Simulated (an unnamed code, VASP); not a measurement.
Two plane-wave programs on ZnCu

The input INCAR:

```
ALGO     = Normal         # electronic algorithm
EDIFF    = 1E-6           # SCF threshold, eV
ENCUT    = 520            # plane-wave cutoff, eV
GGA      = PE             # functional
ISIF     = 2              # what is computed and relaxed
ISMEAR   = 0              # smearing method
LASPH    = True           # aspherical terms in the spheres
LCHARG   = False          # write CHGCAR
LREAL    = False          # projectors in reciprocal space
LWAVE    = False          # write WAVECAR
NBANDS   = 18             # bands
NELM     = 80             # most SCF steps
PREC     = Accurate       # precision mode
SIGMA    = 0.15           # smearing width, eV
```

The input KPOINTS:

```
k-points
0
Gamma
  16 16 16
```

File POSCAR:

```
ZnCu
1.0
    2.7977500000      0.0000000000      0.0000000000
    0.0000000000      2.7977500000      0.0000000000
    0.0000000000      0.0000000000      2.7977500000
Zn Cu
1 1
Direct
    0.5000000000      0.5000000000      0.5000000000
    0.0000000000      0.0000000000      0.0000000000
```

Input for the unnamed code:

```yaml
crystal:
  lattice:
    - [2.79775, 0.0, 0.0]
    - [0.0, 2.79775, 0.0]
    - [0.0, 0.0, 2.79775]
  atoms:
    - { symbol: Zn, position: [0.5, 0.5, 0.5] }
    - { symbol: Cu, position: [0.0, 0.0, 0.0] }
basis:
  ecutwfc: 420
kpoints:
  mp_grid: { grid: [16, 16, 16] }
hamiltonian:
  xc: pbe
scf:
  occupations: { method: gaussian, width: 0.15 }
output:
  forces: true
  stress: true
  eigenvalues: true
```

Change from the starting cell: strain -0.050 along x and y, -0.050 along z, atoms carried along.

Alike in both runs: task single point; functional PBE; k mesh 16 × 16 × 16; occupations gaussian, width 0.15 eV; no spin polarisation.

```csv
,VASP,unnamed code
version,VASP 6.6.1,unnamed code
potentials or method,"VASP PAW PBE potentials, release 64 (Zn, Cu)","scalar-relativistic, plane waves, PAW"
plane-wave cutoff (eV),520,420
valence electrons in the cell,23,31
```

|  | VASP | unnamed code | unnamed code less VASP |
| --- | --- | --- | --- |
| gap on the k mesh at the Fermi level (eV) | none | none | - |
| pressure (GPa) | 31.3 | 30.6 | -0.79 |

A gap of «none» marks a metal or a gap that the smearing closes. Both programs put the cell under a high pressure, so it lies far from rest at this level. With one functional, cell and mesh, what is left measures potentials, basis and numerics. VASP's potentials hold 23 valence electrons a cell and the unnamed code's 31, so a difference there can come from the potentials and not from the codes.

How long it took:

|  | unnamed code | VASP |
| --- | --- | --- |
| wall time | 4.8 s | not given |
| run on | 1 thread | 1 core |
| processor | Arm Neoverse V1 | AMD EPYC 7571 |
| launch command | `dft run input.yaml --threads 1 --pin off --max-ram 2560MiB --backend cpu --events-out ev --progress --plain --runs-dir out` | `mpirun -np 1 vasp_std > vasp.out` |

Each time is that of a single run on a host shared with other jobs, which can slow it. A time includes anything else that the run computed. The unnamed code was a development build.
